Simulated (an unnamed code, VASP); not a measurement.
# WSeS: VASP beside the unnamed code

The input INCAR:

```
SYSTEM = WSeS
PREC = Accurate
ENCUT = 400
EDIFF = 1E-6
ISMEAR = 0
SIGMA = 0.04
LREAL = .FALSE.
LASPH = .TRUE.
NELM = 120
ALGO = Normal
ISIF = 2
LWAVE = .FALSE.
LCHARG = .FALSE.
LDIPOL = .TRUE.
IDIPOL = 3
DIPOL = 0.5 0.5 0.422
GGA = PS
NBANDS = 20
GGA_COMPAT = .FALSE.
NELMDL = -8
```

The input KPOINTS:

```
Automatic mesh
0
G
  12 12 1
  0 0 0
```

The input POSCAR:

```
WSeS
1.0
    3.2057223132      0.0000000000      0.0000000000
   -1.6028611566      2.7762369607      0.0000000000
    0.0000000000      0.0000000000     21.4000000000
S W Se
1 1 1
Direct
    0.6666666667      0.3333333333      0.3470220527
    0.3333333333      0.6666666667      0.4189961950
    0.6666666667      0.3333333333      0.4988123995
```

Input for the unnamed code:

```yaml
crystal:
  lattice:
    - [3.205722179, 0.0, 0.0]
    - [-1.6028610895, 2.7762368445, 0.0]
    - [0.0, 0.0, 21.4]
  atoms:
    - { symbol: S, position: [0.6666666667, 0.3333333333, 0.3470219215] }
    - { symbol: W, position: [0.3333333333, 0.6666666667, 0.4189960645] }
    - { symbol: Se, position: [0.6666666667, 0.3333333333, 0.4988122595] }
basis:
  ecutwfc: 420
kpoints:
  mp_grid: { grid: [12, 12, 1] }
hamiltonian:
  xc: pbesol
  pseudopotentials: { kind: paw, paw: { folder: soft_1 } }
scf:
  occupations: { method: gaussian, width: 0.04 }
  n_extra_bands: 7
  max_iter: 160
output:
  forces: true
  eigenvalues: true
  write_density: true
  write_potential: true
  elf: true
  volumetric_format: npy
efield:
  axis: 3
  dipole_correction: true
```

Alike in both runs: task single point; functional PBEsol; k mesh 12 × 12 × 1; occupations gaussian, width 0.04 eV; no spin polarisation.

```csv
,VASP,unnamed code
version,VASP 6.6.1,unnamed code
potentials or method,"VASP PAW PBE potentials, release 64 (S, W_sv, Se)","scalar-relativistic, plane waves, PAW"
plane-wave cutoff (eV),400,420
valence electrons in the cell,26,36
```

```tsv
	VASP	unnamed code	unnamed code less VASP
gap on the k mesh at the Fermi level (eV)	1.81	1.81	-0.001
least direct gap on the mesh (eV)	1.85	1.85	+0.001
rms of the force components (eV/Å)	0.051	0.048	-0.0030
```

VASP's potentials were made for PBE, not for PBEsol, and the unnamed code warns of the same on its side. Atom by atom the forces differ by 0.026 eV/Å (rms over components). With one functional, cell and mesh, what is left measures potentials, basis and numerics. VASP's potentials hold 26 valence electrons a cell and the unnamed code's 36, so a difference there can come from the potentials and not from the codes. The unnamed code's warnings: xc potential rough in thin density.

Spin-orbit coupling is off throughout.

Cost of the runs:

|  | VASP | unnamed code |
| --- | --- | --- |
| wall time | not given | 4 s |
| run on | 1 core | 2 threads |
| processor | Intel Xeon 8481C | Intel Xeon 6975P-C (Granite Rapids) |
| launch command | `mpirun -np 1 vasp_std > vasp.out` | `dft run input.yaml --threads 2 --pin off --max-ram 5120MiB --backend cpu --events-out ev --progress --plain --runs-dir out` |

Each time is that of a single run on a host shared with other jobs, which can slow it. A run may also have computed things that aren't shown. The unnamed code was a development build.
